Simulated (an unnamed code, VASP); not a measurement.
**One calculation of Ga2BAs3, two programs**

The input INCAR:

```
  PREC = Accurate
  ENCUT = 600
  EDIFF = 1E-7
  ISMEAR = 0
  SIGMA = 0.1
  LREAL = F
  LASPH = T
  NELM = 80
  ALGO = Normal
  ISIF = 3
  LWAVE = F
  LCHARG = F
  GGA = PE
  IBRION = 2
  NSW = 90
  EDIFFG = -0.04
```

The input KPOINTS:

```
regular mesh
0
Gamma
  6 6 4
```

File POSCAR:

```
Ga2BAs3
1.0
    4.7828748000      0.0000000000      0.0000000000
   -2.3914374000      4.1420910800      0.0000000000
    0.0000000000      0.0000000000      5.8920310500
Ga B As
2 1 3
Direct
    0.0000000000      0.0000000000      0.8416425700
    0.0000000000      0.0000000000      0.1583574300
    0.0000000000      0.0000000000      0.5000000000
    0.5000000000      0.0000000000      0.5000000000
    0.0000000000      0.5000000000      0.5000000000
    0.5000000000      0.5000000000      0.5000000000
```

Input for the unnamed code:

```yaml
crystal:
  lattice:
    - [4.7828748, 0.0, 0.0]
    - [-2.3914374, 4.14209108, 0.0]
    - [0.0, 0.0, 5.89203105]
  atoms:
    - { symbol: Ga, position: [0.0, 0.0, 0.84164257] }
    - { symbol: Ga, position: [0.0, 0.0, 0.15835743] }
    - { symbol: B, position: [0.0, 0.0, 0.5] }
    - { symbol: As, position: [0.5, 0.0, 0.5] }
    - { symbol: As, position: [0.0, 0.5, 0.5] }
    - { symbol: As, position: [0.5, 0.5, 0.5] }
basis:
  ecutwfc: 420
kpoints:
  mp_grid: { grid: [6, 6, 4] }
hamiltonian:
  xc: pbe
scf:
  occupations: { method: gaussian, width: 0.1 }
  lower_state_search: "off"
output:
  forces: true
  stress: true
  eigenvalues: true
relax:
  adjacent_minimum: "off"
  f_tol: 0.04
  max_steps: 70
  cell: { stress_tol: 0.4 }
```

Alike in both runs: task relaxation of cell and atoms; functional PBE; k mesh 6 × 6 × 4; occupations gaussian, width 0.1 eV; no spin polarisation.

|  | VASP | unnamed code |
| --- | --- | --- |
| version | VASP 6.6.1 | unnamed code |
| potentials or method | VASP PAW PBE potentials, release 64 (Ga_d, B, As) | scalar-relativistic, plane waves, PAW |
| plane-wave cutoff (eV) | 600 | 420 |
| valence electrons in the cell | 44 | 74 |

VASP gave:

- gap on the k mesh at the Fermi level, each at its own relaxed structure (eV): none
- relaxed volume (Å³/atom): 27.36
- relaxed length of the cell vector where the two differ most in proportion (Å): 6.520

Problem. What did the unnamed code give for the same quantities?

Solution. gap on the k mesh at the Fermi level, each at its own relaxed structure (eV): none; relaxed volume (Å³/atom): 27.37; relaxed length of the cell vector where the two differ most in proportion (Å): 6.507.

A gap of «none» marks a metal or a gap that the smearing closes. VASP's potentials hold 44 valence electrons a cell and the unnamed code's 74, so a difference there can come from the potentials and not from the codes.

Noted on VASP's run: the volume moved by over 15 %.

Time and hardware:

|  | unnamed code | VASP |
| --- | --- | --- |
| wall time | 147 s | not given |
| run on | 1 thread | 1 core |
| processor | Intel Xeon at 2.7 GHz | Intel Xeon 6975P-C (Granite Rapids) |
| launch command | `dft run input.yaml --threads 1 --pin off --max-ram 2560MiB --backend cpu --events-out ev --progress --plain --runs-dir out` | `mpirun -np 1 vasp_std > vasp.out` |

Each run was timed once on a host shared with other jobs, which can slow it. The unnamed code's time covers its whole relaxation, of 14 steps. The unnamed code was a development build. These times show the scale of the cost.
